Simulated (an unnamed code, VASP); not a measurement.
## C: VASP beside the unnamed code

```
C
1.0
     4.46871    0.00000    0.00000
     0.00000    3.28101    0.00000
     0.00000    0.00000    4.58644
C
12
Direct
  0.29616 0.08041 0.06519
  0.70384 0.91959 0.56519
  0.79616 0.91959 0.06519
  0.20384 0.08041 0.56519
  0.99879 0.74065 0.62394
  0.00121 0.25935 0.12394
  0.49879 0.25935 0.62394
  0.50121 0.74065 0.12394
  0.47507 0.38412 0.93027
  0.52493 0.61588 0.43027
  0.97507 0.61588 0.93027
  0.02493 0.38412 0.43027
```

Alike in both runs: task relaxation of cell and atoms; functional PBE; k mesh 4 × 6 × 4; occupations gaussian, width 0.1 eV; no spin polarisation.

|  | VASP | unnamed code |
| --- | --- | --- |
| version | VASP 6.6.1 | unnamed code |
| potentials or method | VASP PAW PBE potentials, release 64 (C) | scalar-relativistic, plane waves, PAW |
| plane-wave cutoff (eV) | 600 | 420 |
| valence electrons in the cell | 48 | 48 |

VASP gave:

```
gap on the k mesh at the Fermi level, each at its own relaxed structure (eV)  : 1.15
relaxed volume (Å³/atom)                                                      : 6.16
relaxed length of the cell vector where the two differ most in proportion (Å) : 4.548
```

Problem. What did the unnamed code give for the same quantities?

Solution. gap on the k mesh at the Fermi level, each at its own relaxed structure (eV): 1.16; relaxed volume (Å³/atom): 6.15; relaxed length of the cell vector where the two differ most in proportion (Å): 4.547.

Cost of the runs:

- unnamed code: 122 s of wall time on 1 thread of an Arm Neoverse V1, started by `dft run input.yaml --threads 1 --pin off --max-ram 2560MiB --backend cpu --events-out ev --progress --plain --runs-dir out`.

Each run was timed once on a host shared with other jobs, which can slow it. The unnamed code's time covers its whole relaxation, of 14 steps. The unnamed code was a development build. These times show the scale of the cost.
